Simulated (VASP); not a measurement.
# GaN (Fm-3m) in VASP: single point with r2SCAN

Aim: the single point of GaN with r2SCAN.

Program: VASP 6.6.1. These are calculated values, not measurements. Logs are shortened: lines on timing, memory, paths and dates and some standing lists are left out, and cuts for length are marked.

## (1) The cell of the first run

Symmetry: Fm-3m, No. 225, cubic system. The conventional cell has a = 4.100 Å, b = 4.100 Å, c = 4.100 Å, α = 90.00°, β = 90.00°, γ = 90.00°. Within 2.7 Å of Ga (site symmetry m-3m) lie 6 N at 2.05 Å. N (site symmetry m-3m) has 6 Ga at 2.05 Å within 2.7 Å.

## (2) Single point, r2SCAN (strain -2.8%)

Contents of POSCAR:

```
GaN
1.0
    0.0000000000      2.0498986417      2.0498986417
    2.0498986417      0.0000000000      2.0498986417
    2.0498986417      2.0498986417      0.0000000000
Ga N
1 1
Direct
    0.5000000000      0.5000000000      0.5000000000
    0.0000000000      0.0000000000      0.0000000000
```

Contents of INCAR.step1:

```
  PREC = Accurate
  ENCUT = 1460
  ISMEAR = 0
  SIGMA = 0.01
  LREAL = F
  LASPH = T
  NELM = 120
  NBANDS = 16
  GGA = PE
  ALGO = Normal
  EDIFF = 1E-5
  LWAVE = T
  LCHARG = F
  GGA_COMPAT = F
```

Contents of INCAR.step2:

```
  PREC = Accurate
  ENCUT = 1460
  EDIFF = 1E-6
  ISMEAR = 0
  SIGMA = 0.01
  LREAL = F
  LASPH = T
  NELM = 120
  ALGO = Normal
  ISIF = 2
  LWAVE = F
  LCHARG = T
  METAGGA = R2SCAN
  LMIXTAU = T
  LELF = T
  LVHAR = T
  NBANDS = 16
  ISTART = 1
  GGA_COMPAT = F
```

Contents of KPOINTS:

```
regular mesh
0
Gamma
  10 10 10
```

Potentials or basis: VASP PAW PBE potentials, release 64 (Ga_d, N_h).

Run with:

```console
> cat potpaw_PBE.64/Ga_d/POTCAR potpaw_PBE.64/N_h/POTCAR > POTCAR
> cp INCAR.step1 INCAR
> mpirun -np 1 vasp_std > vasp.out
> cp INCAR.step2 INCAR
> mpirun -np 1 vasp_std > vasp.out
```

OUTCAR:

```text
PREC = Accurate
   ENCUT = 1460
   EDIFF = 1E-6
   ISMEAR = 0
   LREAL = F
   LASPH = T
   NELM = 120
   ISIF = 2
   METAGGA = R2SCAN
   ISTART = 1

 ion  position               nearest neighbor table
   1  0.500  0.500  0.500-   2 2.05   2 2.05   2 2.05   2 2.05   2 2.05   2 2.05
   2  0.000  0.000  0.000-   1 2.05   1 2.05   1 2.05   1 2.05   1 2.05   1 2.05

  LATTYP: Found a face centered cubic cell.
 ALAT       =     4.0997972834

  Lattice vectors:

 A1 = (   0.0000000000,   2.0498986417,   2.0498986417)
 A2 = (   2.0498986417,   0.0000000000,   2.0498986417)
 A3 = (   2.0498986417,   2.0498986417,   0.0000000000)

Analysis of symmetry for initial positions (statically):
=====================================================================
 Subroutine PRICEL returns:
 Original cell was already a primitive cell.

 Routine SETGRP: Setting up the symmetry group for a
 face centered cubic supercell.

 Subroutine GETGRP returns: Found 48 space group operations
 (whereof 48 operations were pure point group operations)
 out of a pool of 48 trial point group operations.

The static configuration has the point symmetry O_h .

Analysis of symmetry for dynamics (positions and initial velocities):
=====================================================================
 Subroutine PRICEL returns:
 Original cell was already a primitive cell.

 Routine SETGRP: Setting up the symmetry group for a
 face centered cubic supercell.

 Subroutine GETGRP returns: Found 48 space group operations
 (whereof 48 operations were pure point group operations)
 out of a pool of 48 trial point group operations.

The dynamic configuration has the point symmetry O_h .

 Subroutine INISYM returns: Found 48 space group operations
 (whereof 48 operations are pure point group operations),
 and found     1 'primitive' translations

----------------------------------------------------------------------------------------

                                     Primitive cell

  volume of cell :      17.2277

  direct lattice vectors                    reciprocal lattice vectors
     0.000000000  2.049898642  2.049898642    -0.243914499  0.243914499  0.243914499
     2.049898642  0.000000000  2.049898642     0.243914499 -0.243914499  0.243914499
     2.049898642  2.049898642  0.000000000     0.243914499  0.243914499 -0.243914499

  length of vectors
     2.898994461  2.898994461  2.898994461     0.422472305  0.422472305  0.422472305

  position of ions in fractional coordinates (direct lattice)
     0.500000000  0.500000000  0.500000000
     0.000000000  0.000000000  0.000000000

  ion indices of the primitive-cell ions
   primitive index   ion index
                 1           1
                 2           2

----------------------------------------------------------------------------------------

 KPOINTS: regular mesh

Automatic generation of k-mesh.
 Grid dimensions read from file:
 generate k-points for:   10   10   10

 Generating k-lattice:

  Cartesian coordinates                     Fractional coordinates (reciprocal lattice)
    -0.024391450  0.024391450  0.024391450     0.100000000  0.000000000  0.000000000
     0.024391450 -0.024391450  0.024391450     0.000000000  0.100000000  0.000000000
     0.024391450  0.024391450 -0.024391450     0.000000000  0.000000000  0.100000000

  Length of vectors
     0.042247230  0.042247230  0.042247230

  Shift w.r.t. Gamma in fractional coordinates (k-lattice)
     0.000000000  0.000000000  0.000000000

 Subroutine IBZKPT returns following result:
 ===========================================

 Found     47 irreducible k-points:

 Following reciprocal coordinates:
            Coordinates               Weight
  0.000000  0.000000  0.000000      1.000000
  0.100000  0.000000  0.000000      8.000000
  0.200000  0.000000  0.000000      8.000000
  0.300000  0.000000  0.000000      8.000000
  0.400000  0.000000  0.000000      8.000000
  0.500000  0.000000  0.000000      4.000000
[... 16 lines left out ...]
  0.300000  0.300000  0.000000      6.000000
  0.400000  0.300000  0.000000     24.000000
 [... further k-points ...]
   k-points           NKPTS =     47   k-points in BZ     NKDIM =     47   number of bands    NBANDS=     16
   number of dos      NEDOS =    301   number of ions     NIONS =      2
   total plane-waves  NPLWV =  46656
   dimension x,y,z NGX =    36 NGY =   36 NGZ =   36
   dimension x,y,z NGXF=    72 NGYF=   72 NGZF=   72
   ions per type =               1   1
   NGX,Y,Z   is equivalent  to a cutoff of  20.64, 20.64, 20.64 a.u.
   NGXF,Y,Z  is equivalent  to a cutoff of  41.29, 41.29, 41.29 a.u.
 SYSTEM =  unknown system
   PREC   = accura    normal or accurate (medium, high low for compatibility)
   ISTART =      1    job   : 0-new  1-cont  2-samecut
   ICHARG =      0    charge: 1-file 2-atom 10-const
   ISPIN  =      1    spin polarized calculation?
   LNONCOLLINEAR =      F non collinear calculations
   LSORBIT =      F    spin-orbit coupling
   LASPH  =      T    aspherical Exc in radial PAW
   ENCUT  = 1460.0 eV 107.31 Ry   10.36 a.u.   9.03  9.03  9.03*2*pi/ulx,y,z
   NELM   =    120;   NELMIN=  2; NELMDL=  0     # of ELM steps
   EDIFF  = 0.1E-05   stopping-criterion for ELM
   LREAL  =      F    real-space projection
   EDIFFG = 0.1E-04   stopping-criterion for IOM
   NSW    =      0    number of steps for IOM
   IBRION =     -1    ionic relax: 0-MD 1-quasi-New 2-CG
   NFREE  =      0    steps in history (QN), initial steepest desc. (CG)
   ISIF   =      2    stress and relaxation
   ISYM   =      2    0-nonsym 1-usesym 2-fastsym
   POTIM  = 0.5000    time-step for ionic-motion
   TEBEG  =    0.0;   TEEND  =   0.0 temperature during run
   PSTRESS=    0.0 pullay stress
   NELECT =      18.0000    total number of electrons
   NUPDOWN=      -1.0000    fix difference up-down
   EMIN   =  10.00;   EMAX   =-10.00  energy-range for DOS
   EFERMI =   0.00;   METHOD = LEGACY
   ISMEAR =     0;   SIGMA  =   0.01  broadening in eV -4-tet -1-fermi 0-gaus
   EFERMI_NEDOS =   21; number of points for ismear=-14 and -15
   IALGO  =     38    algorithm
   IMIX   =      4    mixing-type and parameters
     AMIX     =   0.40;   BMIX     =  1.00
     AMIX_MAG =   1.60;   BMIX_MAG =  1.00
  volume/ion in A,a.u.               =       8.61        58.13
  Fermi-wavevector in a.u.,A,eV,Ry     =   1.661205  3.139223 37.546674  2.759603
  Thomas-Fermi vector in A             =   2.748309
   LORBIT       =      0    0 simple, 1 ext, 2 COOP (PROOUT), +10 PAW based schemes
   METAGGA = R2SCAN    functional components
   LHFCALC =     F    Hartree Fock is set to
   AEXX    =    0.0000 exact exchange contribution
   IVDW    =     0    specifies the selected vdW correction
   LEPSILON=     F    determine dielectric tensor
   LRPA    =     F    only Hartree local field effects (RPA)
 non-spin polarized calculation
 Gauss-broadening in eV      SIGMA  =   0.01
  energy-cutoff  :     1460.00
  volume of cell :       17.23
 maximum number of plane-waves:      2200
   NGX = 19   NGY = 19   NGZ = 19

 number of electron      18.0000002 magnetization

 Free energy of the ion-electron system (eV)
  ---------------------------------------------------
  ext. energy  EPLUGINS =         0.00000000
  ---------------------------------------------------
  free energy    TOTEN  =       -20.85592599 eV

  energy without entropy =      -20.85592599  energy(sigma->0) =      -20.85592599

 E-fermi :   9.2660     XC(G=0): -14.7653

 val. band max:        9.2149521898   @ k =  -0.2000   0.2000   0.0000
 cond. band min:      10.9877550442   @ k =   0.5000   0.5000   0.0000
 fundamental gap:      1.7728028544
 Fermi energy:         9.2659926747

 k-point     1 :       0.0000    0.0000    0.0000
  band No.  band energies     occupation
      1      -9.7919      2.00000
      2      -5.1041      2.00000
      3      -5.1041      2.00000
      4      -5.1041      2.00000
      5      -5.0159      2.00000
      6      -5.0159      2.00000
[... 8 lines left out ...]
     15      27.6062      0.00000
     16      27.6062      0.00000

 k-point     2 :       0.1000    0.0000    0.0000
  band No.  band energies     occupation
      1      -9.5767      2.00000
      2      -5.1160      2.00000
      3      -5.0958      2.00000
      4      -5.0958      2.00000
      5      -5.0321      2.00000
      6      -5.0321      2.00000
[... 8 lines left out ...]
     15      27.1091      0.00000
     16      27.1479      0.00000

 k-point     3 :       0.2000    0.0000    0.0000
  band No.  band energies     occupation
      1      -8.9521      2.00000
      2      -5.1538      2.00000
      3      -5.1538      2.00000
      4      -5.1500      2.00000
      5      -4.9936      2.00000
      6      -4.9936      2.00000
[... 8 lines left out ...]
     15      27.9562      0.00000
     16      27.9562      0.00000

 k-point     4 :       0.3000    0.0000    0.0000
  band No.  band energies     occupation
      1      -7.9984      2.00000
      2      -5.2538      2.00000
      3      -5.2538      2.00000
      4      -5.2071      2.00000
      5      -4.9153      2.00000
      6      -4.9153      2.00000
[... 8 lines left out ...]
     15      29.9178      0.00000
     16      29.9178      0.00000

 k-point     5 :       0.4000    0.0000    0.0000
  band No.  band energies     occupation
      1      -6.9279      2.00000
      2      -5.3354      2.00000
      3      -5.3354      2.00000
      4      -5.3095      2.00000
      5      -4.8492      2.00000
      6      -4.8492      2.00000
[... 8 lines left out ...]
     15      32.5777      0.00000
     16      32.5777      0.00000

 k-point     6 :       0.5000    0.0000    0.0000
  band No.  band energies     occupation
      1      -6.3240      2.00000
      2      -5.4343      2.00000
      3      -5.3664      2.00000
      4      -5.3664      2.00000
      5      -4.8236      2.00000
      6      -4.8236      2.00000
[... 8 lines left out ...]
     15      35.0638      0.00000
     16      35.0638      0.00000

 k-point     7 :       0.1000    0.1000    0.0000
  band No.  band energies     occupation
      1      -9.5095      2.00000
      2      -5.1260      2.00000
      3      -5.0857      2.00000
      4      -5.0789      2.00000
      5      -5.0789      2.00000
      6      -5.0026      2.00000
[... 8 lines left out ...]
     15      29.4871      0.00000
     16      29.4871      0.00000

 k-point     8 :       0.2000    0.1000    0.0000
  band No.  band energies     occupation
      1      -9.0376      2.00000
      2      -5.1669      2.00000
      3      -5.1505      2.00000
      4      -5.0849      2.00000
      5      -5.0267      2.00000
      6      -4.9718      2.00000
[... 8 lines left out ...]
     15      29.4503      0.00000
     16      30.1635      0.00000

 k-point     9 :       0.3000    0.1000    0.0000
  band No.  band energies     occupation
      1      -8.2312      2.00000
      2      -5.2563      2.00000
      3      -5.1743      2.00000
      4      -5.1618      2.00000
      5      -4.9350      2.00000
      6      -4.8998      2.00000
[... 8 lines left out ...]
     15      29.6574      0.00000
     16      31.4366      0.00000
[... 172 lines left out ...]
 k-point    19 :       0.5000    0.2000    0.0000
  band No.  band energies     occupation
      1      -7.0749      2.00000
      2      -5.2728      2.00000
      3      -5.2031      2.00000
      4      -5.0487      2.00000
      5      -4.8056      2.00000
      6      -4.0740      2.00000
[... 8 lines left out ...]
     15      33.4721      0.00000
     16      35.2649      0.00000

 k-point    20 :      -0.4000    0.2000    0.0000
  band No.  band energies     occupation
      1      -6.9091      2.00000
      2      -5.2920      2.00000
      3      -5.2638      2.00000
      4      -5.0636      2.00000
      5      -4.8369      2.00000
      6      -4.0032      2.00000
[... 8 lines left out ...]
     15      32.2122      0.00000
     16      32.6181      0.00000

 k-point    21 :      -0.3000    0.2000    0.0000
  band No.  band energies     occupation
      1      -7.1686      2.00000
      2      -5.2902      2.00000
      3      -5.2812      2.00000
      4      -5.1285      2.00000
      5      -4.9017      2.00000
      6      -4.4122      2.00000
[... 8 lines left out ...]
     15      31.3878      0.00000
     16      32.6405      0.00000

 k-point    22 :      -0.2000    0.2000    0.0000
  band No.  band energies     occupation
      1      -7.8249      2.00000
      2      -5.2566      2.00000
      3      -5.2565      2.00000
      4      -5.1636      2.00000
      5      -4.9684      2.00000
      6      -4.7120      2.00000
[... 8 lines left out ...]
     15      30.6042      0.00000
     16      32.5900      0.00000

 k-point    23 :       0.3000    0.3000    0.0000
  band No.  band energies     occupation
      1      -7.9883      2.00000
      2      -5.2551      2.00000
      3      -4.9251      2.00000
      4      -4.8967      2.00000
      5      -4.8967      2.00000
      6      -4.7280      2.00000
[... 8 lines left out ...]
     15      35.3514      0.00000
     16      37.7256      0.00000

 k-point    24 :       0.4000    0.3000    0.0000
  band No.  band energies     occupation
      1      -7.6932      2.00000
      2      -5.2752      2.00000
      3      -4.9683      2.00000
      4      -4.8909      2.00000
      5      -4.8164      2.00000
      6      -4.0837      2.00000
[... 8 lines left out ...]
     15      36.3466      0.00000
     16      38.2681      0.00000

 [... further k-points ...]
[... 5 lines left out ...]
  --------------------------------------------------------------------------------------
  -------------------------------------------------------------------------------------
  Total        2.8452706      2.8452706      2.8452706      0.0000000      0.0000000     -0.0000000
  in kB      264.6104545    264.6104545    264.6104545      0.0000000      0.0000000     -0.0000000
  external PRESSURE =     264.6104545 kB  Pullay stress =       0.0000000 kB

 VOLUME and BASIS-vectors are now :
 -----------------------------------------------------------------------------
  energy-cutoff  :     1460.00
  volume of cell :       17.23
      direct lattice vectors                 reciprocal lattice vectors
     0.000000000  2.049898642  2.049898642    -0.243914499  0.243914499  0.243914499
     2.049898642  0.000000000  2.049898642     0.243914499 -0.243914499  0.243914499
     2.049898642  2.049898642  0.000000000     0.243914499  0.243914499 -0.243914499

 POSITION                                       TOTAL-FORCE (eV/Angst)
 -----------------------------------------------------------------------------------
      2.04990      2.04990      2.04990         0.000000     -0.000000      0.000000
      0.00000      0.00000      0.00000        -0.000000      0.000000      0.000000
 -----------------------------------------------------------------------------------
    total drift:                                0.000000      0.000000      0.000000

  FREE ENERGIE OF THE ION-ELECTRON SYSTEM (eV)
  ---------------------------------------------------
  free  energy   TOTEN  =       -20.8559259852 eV

  energy  without entropy=      -20.8559259852  energy(sigma->0) =      -20.85592599
```

Run time: 3 min. Hardware: 1 thread of AMD EPYC 7R13 (Zen 3), shared host; peak memory 0.23 GiB.

What came out:

* Free energy: -20.8559 eV
* Pressure: 26.5 GPa
* Band gap on the k mesh: 1.77 eV (least direct gap 4.58 eV)

Levels at points of the mesh, in eV from the valence-band top:
| k point | band 5 | band 6 | band 7 | band 8 | band 9 | band 10 | band 11 | band 12 | band 13 | band 14 |
| --- | --- | --- | --- | --- | --- | --- | --- | --- | --- | --- |
| (0.00, 0.00, 0.00) | -14.23 | -14.23 | -0.62 | -0.62 | -0.62 | 3.97 | 16.04 | 16.04 | 16.04 | 17.60 |
| (0.50, 0.00, 0.00) | -14.04 | -14.04 | -8.81 | -0.15 | -0.15 | 5.82 | 10.42 | 10.42 | 11.68 | 18.49 |
| (0.50, 0.50, 0.00) | -13.96 | -11.27 | -7.95 | -3.46 | -3.46 | 1.77 | 8.65 | 14.08 | 16.98 | 16.98 |

Caveat: the cell differs from its parent crystal (strain -2.8%); the cell stands under pressure; the PAW data sets were made with another functional, which shifts forces and pressure a little. A k mesh can miss the band edges.
